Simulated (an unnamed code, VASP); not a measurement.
## In in VASP and in the unnamed code

```
CELL_PARAMETERS angstrom
-3.18666 3.62754 1.54213
3.62754 -3.18666 1.54213
2.57466 2.57466 -0.73465
ATOMIC_POSITIONS crystal
In 0.00670 0.99330 0.00000
In 0.74330 0.25670 0.50000
```

Alike in both runs: task single point; functional BLYP; k mesh 11 × 11 × 9; occupations fermi-dirac, width 0.1 eV; no spin polarisation.

|  | VASP | unnamed code |
| --- | --- | --- |
| version | VASP 6.6.1 | unnamed code |
| potentials or method | VASP PAW PBE potentials, release 64 (In_d) | plane waves (420 eV) with PAW, scalar-relativistic |
| plane-wave cutoff (eV) | 500 | 420 |
| valence electrons in the cell | 26 | 26 |

|  | VASP | unnamed code | unnamed code less VASP |
| --- | --- | --- | --- |
| pressure (GPa) | 3.8 | 3.8 | +0.02 |
| traceless stress, the component that is largest in VASP (GPa) | -0.09 | -0.10 | -0.004 |

VASP's potentials were made for PBE, not for BLYP.
